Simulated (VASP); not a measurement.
A run of VASP 6.6.1 is set up as follows.

File INCAR:

```
SYSTEM = WSe2
PREC     = Accurate       ! precision mode
ENCUT    = 400            ! plane-wave cutoff, eV
EDIFF    = 1E-6           ! SCF threshold, eV
ISMEAR   = 0              ! smearing method
SIGMA    = 0.04           ! smearing width, eV
LREAL    = .FALSE.        ! projectors in reciprocal space
LASPH    = .TRUE.         ! aspherical terms in the spheres
NELM     = 120            ! most SCF steps
ALGO     = Normal         ! electronic algorithm
ISIF     = 2              ! what is computed and relaxed
LWAVE    = .FALSE.        ! write WAVECAR
LCHARG   = .FALSE.        ! write CHGCAR
LDIPOL   = .TRUE.       
IDIPOL   = 3            
DIPOL    = 0.5 0.5 0.364
GGA      = PS             ! functional
IVDW     = 12             ! dispersion correction
NBANDS   = 20             ! bands
GGA_COMPAT= .FALSE.      
NELMDL   = -8
```

Contents of KPOINTS:

```
regular mesh
0
G
  12 12 1
  0 0 0
```

POSCAR

```
WSe2
1.0
    3.2646163378      0.0000000000      0.0000000000
   -1.6323081689      2.8272406822      0.0000000000
    0.0000000000      0.0000000000     26.1600000000
Se W
2 1
Direct
    0.6666666667      0.3333333333      0.3000978498
    0.6666666667      0.3333333333      0.4276189155
    0.3333333333      0.6666666667      0.3639737810
```

Potentials or basis: VASP PAW PBE potentials, release 64 (Se, W_sv).

Run with:

```sh
$ cat potpaw_PBE.64/Se/POTCAR potpaw_PBE.64/W_sv/POTCAR > POTCAR
$ mpirun -np 1 vasp_std > vasp.out
```

Question: Estimate the largest force.

Answer: 0.172 eV/Å.

Question: What does it give for the band gap on the k mesh?

Answer: 1.70 eV.

Forces in eV/Å, atoms in the order of the input:
```
Se   0.000  0.000 -0.080
Se   0.000  0.000  0.172
W    0.000  0.000 -0.092
```

Caveat: the PAW data sets were made with another functional, which shifts forces and pressure a little; spin-orbit coupling is left out, which moves the levels of the heavy elements.

Run time: the PBEsol+D3(BJ) single point behind this (3 atoms in its input) took 3.9 min of wall time on one MPI rank of Intel Xeon 8481C. The host was shared with other jobs.
